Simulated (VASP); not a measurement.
# Br (P6_3/mmc) in VASP: notebook

Br is run at these levels: r2SCAN; tasks: single point, relaxation of cell and atoms.

All numbers are computed with VASP 6.6.1; they aren't measurements. Logs are shortened: lines on timing, memory, paths and dates and some standing lists are left out, and cuts for length are marked.

### Step 1. The cell of the first run

It takes space group P6_3/mmc (No. 194, hexagonal). Conventional cell: a = 3.904 Å, b = 3.904 Å, c = 8.472 Å, α = 90.00°, β = 90.00°, γ = 120.00°. Br (site symmetry -3m) has 14 Br at 3.09 to 4.24 Å within 4.3 Å. Within 4.1 Å of Br (site symmetry -6m2) lie 12 Br at 3.09 to 3.90 Å.

### Step 2. Single point, r2SCAN

POSCAR reads:

```
Br
1.0
    3.9038478866      0.0000000000      0.0000000000
   -1.9519239433      3.3808314423      0.0000000000
    0.0000000000      0.0000000000      8.4724591489
Br
4
Direct
    0.0000000000      0.0000000000      0.0000000000
    0.0000000000      0.0000000000      0.5000000000
    0.3333333333      0.6666666667      0.7500000000
    0.6666666667      0.3333333333      0.2500000000
```

INCAR.step1 reads:

```
SYSTEM = Br
  ALGO = Normal
  EDIFF = 1E-4
  ENCUT = 520
  GGA = PE
  ISMEAR = 0
  LASPH = .TRUE.
  LCHARG = .FALSE.
  LREAL = .FALSE.
  LWAVE = .TRUE.
  NBANDS = 22
  NELM = 80
  PREC = Accurate
  SIGMA = 0.1
```

INCAR.step2 reads:

```
SYSTEM = Br
  ALGO = Normal
  EDIFF = 1E-6
  ENCUT = 520
  ISIF = 2
  ISMEAR = 0
  ISTART = 1
  LASPH = .TRUE.
  LCHARG = .FALSE.
  LMIXTAU = .TRUE.
  LREAL = .FALSE.
  LWAVE = .FALSE.
  METAGGA = R2SCAN
  NBANDS = 22
  NELM = 80
  PREC = Accurate
  SIGMA = 0.1
```

KPOINTS reads:

```
k-points
0
G
  6 6 2
  0 0 0
```

Potentials or basis: VASP PAW PBE potentials, release 64 (Br).

Command:

```sh
cat potpaw_PBE.64/Br/POTCAR > POTCAR
cp INCAR.step1 INCAR
mpirun -np 1 vasp_std > vasp.out
cp INCAR.step2 INCAR
mpirun -np 1 vasp_std > vasp.out
```

OUTCAR:

```text
SYSTEM = Br
   EDIFF = 1E-6
   ENCUT = 520
   ISIF = 2
   ISMEAR = 0
   ISTART = 1
   LASPH = .TRUE.
   LREAL = .FALSE.
   METAGGA = R2SCAN
   NELM = 80
   PREC = Accurate

 ion  position               nearest neighbor table
   1  0.000  0.000  0.000-
   2  0.000  0.000  0.500-
   3  0.333  0.667  0.750-
   4  0.667  0.333  0.250-

  LATTYP: Found a hexagonal cell.
 ALAT       =     3.9038478866
 C/A-ratio  =     2.1702841389

  Lattice vectors:

 A1 = (   3.9038478866,   0.0000000000,   0.0000000000)
 A2 = (  -1.9519239433,   3.3808314423,   0.0000000000)
 A3 = (   0.0000000000,   0.0000000000,   8.4724591489)

Analysis of symmetry for initial positions (statically):
=====================================================================
 Subroutine PRICEL returns:
 Original cell was already a primitive cell.

 Routine SETGRP: Setting up the symmetry group for a
 hexagonal supercell.

 Subroutine GETGRP returns: Found 24 space group operations
 (whereof 12 operations were pure point group operations)
 out of a pool of 24 trial point group operations.

The static configuration has the point symmetry D_3d.
 The point group associated with its full space group is D_6h.

Analysis of symmetry for dynamics (positions and initial velocities):
=====================================================================
 Subroutine PRICEL returns:
 Original cell was already a primitive cell.

 Routine SETGRP: Setting up the symmetry group for a
 hexagonal supercell.

 Subroutine GETGRP returns: Found 24 space group operations
 (whereof 12 operations were pure point group operations)
 out of a pool of 24 trial point group operations.

The dynamic configuration has the point symmetry D_3d.
 The point group associated with its full space group is D_6h.

 Subroutine INISYM returns: Found 24 space group operations
 (whereof 12 operations are pure point group operations),
 and found     1 'primitive' translations

----------------------------------------------------------------------------------------

                                     Primitive cell

  volume of cell :     111.8216

  direct lattice vectors                    reciprocal lattice vectors
[... 76 lines left out ...]
   LSORBIT =      F    spin-orbit coupling
   LASPH  =      T    aspherical Exc in radial PAW
   ENCUT  =  520.0 eV  38.22 Ry    6.18 a.u.   7.26  7.26 15.75*2*pi/ulx,y,z
   NELM   =     80;   NELMIN=  2; NELMDL=  0     # of ELM steps
   EDIFF  = 0.1E-05   stopping-criterion for ELM
   LREAL  =      F    real-space projection
   EDIFFG = 0.1E-04   stopping-criterion for IOM
   NSW    =      0    number of steps for IOM
   IBRION =     -1    ionic relax: 0-MD 1-quasi-New 2-CG
   NFREE  =      0    steps in history (QN), initial steepest desc. (CG)
   ISIF   =      2    stress and relaxation
   ISYM   =      2    0-nonsym 1-usesym 2-fastsym
   POTIM  = 0.5000    time-step for ionic-motion
   TEBEG  =    0.0;   TEEND  =   0.0 temperature during run
   PSTRESS=    0.0 pullay stress
   NELECT =      28.0000    total number of electrons
   NUPDOWN=      -1.0000    fix difference up-down
   EMIN   =  10.00;   EMAX   =-10.00  energy-range for DOS
   EFERMI =   0.00;   METHOD = LEGACY
   ISMEAR =     0;   SIGMA  =   0.10  broadening in eV -4-tet -1-fermi 0-gaus
   EFERMI_NEDOS =   21; number of points for ismear=-14 and -15
   IALGO  =     38    algorithm
   IMIX   =      4    mixing-type and parameters
     AMIX     =   0.40;   BMIX     =  1.00
     AMIX_MAG =   1.60;   BMIX_MAG =  1.00
  volume/ion in A,a.u.               =      27.96       188.65
  Fermi-wavevector in a.u.,A,eV,Ry     =   1.031855  1.949924 14.486473  1.064726
  Thomas-Fermi vector in A             =   2.166024
   LORBIT       =      0    0 simple, 1 ext, 2 COOP (PROOUT), +10 PAW based schemes
   METAGGA = R2SCAN    functional components
   LHFCALC =     F    Hartree Fock is set to
   AEXX    =    0.0000 exact exchange contribution
   IVDW    =     0    specifies the selected vdW correction
   LEPSILON=     F    determine dielectric tensor
   LRPA    =     F    only Hartree local field effects (RPA)
 non-spin polarized calculation
 Gauss-broadening in eV      SIGMA  =   0.10
  energy-cutoff  :      520.00
  volume of cell :      111.82
 maximum number of plane-waves:      3044
 NGX is ok and might be reduce to    30

 number of electron      27.9999997 magnetization

 Free energy of the ion-electron system (eV)
  ---------------------------------------------------
  ext. energy  EPLUGINS =         0.00000000
  ---------------------------------------------------
  free energy    TOTEN  =       -50.89720462 eV

  energy without entropy =      -50.88172235  energy(sigma->0) =      -50.88946349

 E-fermi :   1.0630     XC(G=0):  -9.3897

 val. band max:        1.0136910335   @ k =   0.1667   0.1667   0.0000
 cond. band min:       1.0793419613   @ k =   0.3333   0.3333   0.5000
 fundamental gap:      0.0656509277
 Fermi energy:         1.0630127322

 k-point     1 :       0.0000    0.0000    0.0000
  band No.  band energies     occupation
      1     -15.1546      2.00000
      2     -14.0355      2.00000
      3     -13.9611      2.00000
      4     -12.4605      2.00000
      5      -3.1301      2.00000
      6      -1.1164      2.00000
[... 339 lines left out ...]
     21      12.1902      0.00000
     22      12.1915      0.00000

------------------------ aborting loop because EDIFF is reached ----------------------------------------

  FORCE on cell =-STRESS in cart. coord.  units (eV):
  Direction    XX          YY          ZZ          XY          YZ          ZX
  --------------------------------------------------------------------------------------
  -------------------------------------------------------------------------------------
  Total        0.0222083      0.0222083     -0.0056579      0.0000000      0.0000000     -0.0000000
  in kB        0.3182002      0.3182002     -0.0810655      0.0000000      0.0000000     -0.0000000
  external PRESSURE =       0.1851116 kB  Pullay stress =       0.0000000 kB

 VOLUME and BASIS-vectors are now :
 -----------------------------------------------------------------------------
  energy-cutoff  :      520.00
  volume of cell :      111.82
      direct lattice vectors                 reciprocal lattice vectors
     3.903847887  0.000000000  0.000000000     0.256157522  0.147892614  0.000000000
    -1.951923943  3.380831442  0.000000000     0.000000000  0.295785228  0.000000000
     0.000000000  0.000000000  8.472459149     0.000000000  0.000000000  0.118029486

 POSITION                                       TOTAL-FORCE (eV/Angst)
 -----------------------------------------------------------------------------------
      0.00000      0.00000      0.00000         0.000000      0.000000     -0.000000
      0.00000      0.00000      4.23623         0.000000      0.000000     -0.000000
     -0.00000      2.25389      6.35434         0.000000     -0.000000      0.000000
      1.95192      1.12694      2.11811        -0.000000      0.000000     -0.000000
 -----------------------------------------------------------------------------------
    total drift:                                0.000000     -0.000000      0.000000

  FREE ENERGIE OF THE ION-ELECTRON SYSTEM (eV)
  ---------------------------------------------------
  free  energy   TOTEN  =       -50.8972046233 eV

  energy  without entropy=      -50.8817223490  energy(sigma->0) =      -50.88946349
```

OUTCAR.step1:

```text
SYSTEM = Br
   EDIFF = 1E-4
   ENCUT = 520
   GGA = PE
   ISMEAR = 0
   LASPH = .TRUE.
   LREAL = .FALSE.
   NELM = 80
[... 567 lines left out ...]
      0.00000      0.00000      4.23623         0.000000      0.000000     -0.000000
     -0.00000      2.25389      6.35434         0.000000      0.000000     -0.000000
      1.95192      1.12694      2.11811        -0.000000      0.000000      0.000000
 -----------------------------------------------------------------------------------
    total drift:                                0.000000     -0.000000      0.000000

  FREE ENERGIE OF THE ION-ELECTRON SYSTEM (eV)
  ---------------------------------------------------
  free  energy   TOTEN  =        -4.6251638265 eV

  energy  without entropy=       -4.6097462320  energy(sigma->0) =       -4.61745503
```

OSZICAR.step1:

```text
N       E                     dE             d eps       ncg     rms          rms(c)
DAV:   1     0.167241993034E+03    0.16724E+03   -0.11856E+04   616   0.108E+03
DAV:   2     0.683258869731E+01   -0.16041E+03   -0.15644E+03   874   0.192E+02
DAV:   3    -0.453951913168E+01   -0.11372E+02   -0.11231E+02   778   0.545E+01
DAV:   4    -0.465772146733E+01   -0.11820E+00   -0.11812E+00   766   0.657E+00
DAV:   5    -0.465890889895E+01   -0.11874E-02   -0.11872E-02   772   0.655E-01    0.925E+00
DAV:   6    -0.462886885090E+01    0.30040E-01   -0.28063E-02   766   0.864E-01    0.564E+00
DAV:   7    -0.462627171120E+01    0.25971E-02   -0.41026E-02   766   0.100E+00    0.289E-01
DAV:   8    -0.462526227636E+01    0.10094E-02   -0.23644E-03   742   0.242E-01    0.932E-02
DAV:   9    -0.462516382654E+01    0.98450E-04   -0.36664E-04   726   0.934E-02
   1 F= -.46251638E+01 E0= -.46174550E+01  d E =-.154176E-01
```

It took 73 s on 1 thread of Intel Xeon 6975P-C (Granite Rapids), shared host; peak memory 0.24 GiB.

What came out:

| Item | Value |
| --- | --- |
| Free energy | -50.8972 eV |
| Pressure | 0.0 GPa |
| Band gap on the k mesh | zero (bands 14 and 15 overlap by 0.68 eV) |

Caveat: the k points lie up to 0.37 Å⁻¹ apart, too coarse for converged energies and pressures of a metal; the PAW data sets were made with another functional, which shifts forces and pressure a little.

### Step 3. Single point, r2SCAN

This run uses another cell than the first one, of 33.89 Å³/atom.

POSCAR reads:

```
Br
1.0
    3.6477160410      0.0000000000      0.0000000000
   -1.8238580205      3.1590147573      0.0000000000
    0.0000000000      0.0000000000     11.7646041924
Br
4
Direct
    0.0000000000      0.0000000000      0.0000000000
    0.0000000000      0.0000000000      0.5000000000
    0.3333333333      0.6666666667      0.7500000000
    0.6666666667      0.3333333333      0.2500000000
```

INCAR.step1 reads:

```
PREC     = Accurate       # precision mode
ENCUT    = 520            # plane-wave cutoff, eV
ISMEAR   = 0              # smearing method
SIGMA    = 0.1            # smearing width, eV
LREAL    = False          # projectors in reciprocal space
LASPH    = True           # aspherical terms in the spheres
NELM     = 80             # most SCF steps
NBANDS   = 22             # bands
GGA      = PE             # functional
ALGO     = Normal         # electronic algorithm
EDIFF    = 1E-4           # SCF threshold, eV
LWAVE    = True           # write WAVECAR
LCHARG   = False          # write CHGCAR
```

INCAR.step2 reads:

```
PREC     = Accurate       # precision mode
ENCUT    = 520            # plane-wave cutoff, eV
EDIFF    = 1E-6           # SCF threshold, eV
ISMEAR   = 0              # smearing method
SIGMA    = 0.1            # smearing width, eV
LREAL    = False          # projectors in reciprocal space
LASPH    = True           # aspherical terms in the spheres
NELM     = 80             # most SCF steps
ALGO     = Normal         # electronic algorithm
ISIF     = 2              # what is computed and relaxed
LWAVE    = False          # write WAVECAR
LCHARG   = False          # write CHGCAR
METAGGA  = R2SCAN         # meta-GGA
LMIXTAU  = True         
NBANDS   = 22             # bands
ISTART   = 1
```

KPOINTS reads:

```
Automatic mesh
0
Gamma
  6 6 2
```

Potentials or basis: VASP PAW PBE potentials, release 64 (Br).

Command:

```sh
cat potpaw_PBE.64/Br/POTCAR > POTCAR
cp INCAR.step1 INCAR
mpirun -np 1 vasp_std > vasp.out
cp INCAR.step2 INCAR
mpirun -np 1 vasp_std > vasp.out
```

Run time: 1.8 min. Hardware: 1 thread of Intel Xeon 6975P-C (Granite Rapids), shared host; peak memory 0.27 GiB.

The run converged. Its results:

```yaml
Free_energy: -49.6596 eV
Pressure: -4.2 GPa
Band_gap_on_the_k_mesh: zero (bands 14 and 15 overlap by 0.92 eV)
```

Stress tensor (GPa, compression positive):
```
-4.01  0.00  0.00
 0.00 -4.01  0.00
 0.00  0.00 -4.46
```

Levels at points of the mesh, in eV from the Fermi level:
| k point | band 12 | band 13 | band 14 | band 15 | band 16 | band 17 |
| --- | --- | --- | --- | --- | --- | --- |
| (0.00, 0.00, 0.00) | 0.32 | 0.32 | 0.54 | 0.54 | 0.60 | 7.81 |
| (0.50, 0.00, 0.00) | -0.32 | -0.31 | -0.31 | 0.02 | 0.15 | 8.24 |
| (0.00, 0.00, 0.50) | 0.16 | 0.47 | 0.47 | 0.47 | 0.47 | 8.51 |
| (0.50, 0.00, 0.50) | -0.61 | -0.28 | -0.28 | 0.01 | 0.01 | 8.65 |

Caveat: the cell stands under tension; the PAW data sets were made with another functional, which shifts forces and pressure a little.

### Step 4. Relaxation of cell and atoms, r2SCAN

This run uses another cell than the first one, of 33.89 Å³/atom.

POSCAR is that of step 3.

INCAR.step1 reads:

```
SYSTEM = Br
PREC = Accurate
ENCUT = 600
ISMEAR = 0
SIGMA = 0.1
LREAL = .FALSE.
LASPH = .TRUE.
NELM = 80
GGA = PE
ALGO = Normal
EDIFF = 1E-4
LWAVE = .TRUE.
LCHARG = .FALSE.
```

INCAR.step2 reads:

```
SYSTEM = Br
PREC = Accurate
ENCUT = 600
EDIFF = 1E-6
ISMEAR = 0
SIGMA = 0.1
LREAL = .FALSE.
LASPH = .TRUE.
NELM = 80
ALGO = Normal
ISIF = 3
LWAVE = .FALSE.
LCHARG = .FALSE.
METAGGA = R2SCAN
LMIXTAU = .TRUE.
IBRION = 2
NSW = 90
EDIFFG = -0.04
ISTART = 1
```

KPOINTS reads:

```
regular mesh
0
G
  6 6 2
  0 0 0
```

Command:

```sh
cat potpaw_PBE.64/Br/POTCAR > POTCAR
cp INCAR.step1 INCAR
mpirun -np 1 vasp_std > vasp.out
cp INCAR.step2 INCAR
mpirun -np 1 vasp_std > vasp.out
```

Wall time 34 min (1 thread of Intel Xeon 6975P-C (Granite Rapids), shared host); peak memory 0.33 GiB.

Results (log left out):

```
Free energy                           : -50.9008 eV
Relaxed volume                        : 28.02 Å³/atom
Relaxed cell                          : a = 3.905 Å, b = 3.905 Å, c = 8.487 Å, α = 90.00°, β = 90.00°, γ = 120.00°
Space group after relaxing (to 0.1 Å) : P6_3/mmc (No. 194)
Energy gained by relaxing             : 309.9 meV/atom
Ionic steps                           : 27
Pressure after relaxing               : -0.1 GPa
Band gap on the k mesh                : zero (bands 14 and 15 overlap by 0.68 eV)
```

Stress tensor (GPa, compression positive):
```
-0.05  0.00  0.00
 0.00 -0.05  0.00
 0.00  0.00 -0.15
```

Step by step:
```csv
step,energy change (eV),largest force (eV/Å),pressure (GPa),volume (Å³)
1,0.0000,0.0000,-4.17,135.57
2,-0.3856,0.0000,-2.98,118.97
3,-0.5355,0.0000,-0.58,106.69
4,-0.5392,0.0000,0.21,104.11
5,-0.5395,0.0000,0.02,104.69
6,-0.5435,0.0000,0.04,104.64
7,-0.5677,0.0000,0.16,104.45
8,-0.7107,0.0000,0.27,103.90
9,-1.0022,0.0000,1.54,102.10
10,-0.7099,0.0000,9.83,95.49
11,-1.0887,0.0000,4.53,99.44
12,-1.1028,0.0000,3.96,99.90
13,-1.1032,0.0000,3.97,99.91
14,-1.1044,0.0000,4.00,99.95
15,-1.1060,0.0000,4.06,100.03
16,-1.1074,0.0000,4.19,100.17
17,-1.1100,0.0000,4.13,100.27
18,-1.1177,0.0000,3.98,100.58
19,-1.1322,0.0000,3.69,101.21
20,-1.1582,0.0000,3.12,102.48
21,-1.1985,0.0000,2.08,105.03
22,-1.2369,0.0000,0.34,110.25
23,-1.2385,0.0000,-0.07,111.63
24,-1.2385,0.0000,-0.13,111.86
25,-1.2387,0.0000,-0.13,111.89
26,-1.2391,0.0000,-0.11,111.96
27,-1.2396,0.0000,-0.08,112.09
```

Final structure:
```
Br
1.0
     3.90525    0.00000    0.00000
    -1.95262    3.38204    0.00000
     0.00000    0.00000    8.48699
Br
4
Direct
  0.00000 0.00000 0.00000
  0.00000 0.00000 0.50000
  0.33333 0.66667 0.75000
  0.66667 0.33333 0.25000
```

Levels at points of the mesh, in eV from the Fermi level:
| k point | band 11 | band 12 | band 13 | band 14 | band 15 | band 16 | band 17 | band 18 |
| --- | --- | --- | --- | --- | --- | --- | --- | --- |
| (0.00, 0.00, 0.00) | -1.33 | -1.19 | -1.19 | -0.13 | -0.13 | 0.90 | 6.95 | 7.65 |
| (0.50, 0.00, 0.00) | -2.07 | -1.73 | -1.68 | 0.34 | 0.54 | 0.79 | 6.57 | 7.83 |
| (0.00, 0.00, 0.50) | -0.50 | -0.50 | -0.50 | -0.50 | -0.14 | -0.14 | 7.85 | 7.85 |
| (0.50, 0.00, 0.50) | -0.42 | -0.42 | -0.37 | -0.37 | -0.34 | -0.34 | 7.36 | 7.36 |

Caveat: the volume moved by over 15 % at a fixed basis, so the end points are rough; the PAW data sets were made with another functional, which shifts forces and pressure a little.

[end of part 1 of 2]

The gap in the log of VASP goes by the Fermi energy; the results here count the filled bands.